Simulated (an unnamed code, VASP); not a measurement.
**Zn: VASP beside the unnamed code**

```
Zn
1.0
     2.61040    0.00000    0.00000
    -1.30520    2.26067    0.00000
     0.00000    0.00000    4.84572
Zn
2
Direct
  0.33333 0.66667 0.25000
  0.66667 0.33333 0.75000
```

Change from the starting cell: volume scaled by 0.94, crystal datasets.

Alike in both runs: task electric field gradients; functional PBE; k mesh 18 × 18 × 8; occupations fermi-dirac, width 0.03 eV; no spin polarisation.

|  | VASP | unnamed code |
| --- | --- | --- |
| version | VASP 6.6.1 | unnamed code |
| potentials or method | VASP PAW PBE potentials, release 64 (Zn), cutoff 520 eV | all-electron PAW with datasets made for the crystal, scalar-relativistic |

```tsv
	VASP	unnamed code	unnamed code less VASP
pressure (GPa)	5.3	4.9	-0.41
traceless stress, the component that is largest in VASP (GPa)	-0.42	-0.27	+0.151
size of Vzz on the site where it differs most (V/Å²)	39.3	38.8	-0.54
```

The unnamed code ran all-electron here, and VASP with PAW potentials.

Cost of the runs:

- unnamed code: 19 s of wall time on 1 thread of an Arm Neoverse V1, started by `dft run input.yaml --threads 1 --pin off --max-ram 3072MiB --backend cpu --events-out ev --progress --plain --runs-dir out`.

Each run was timed once on a host shared with other jobs, which can slow it. A time includes anything else that the run computed. The unnamed code was a development build. These times show the scale of the cost.
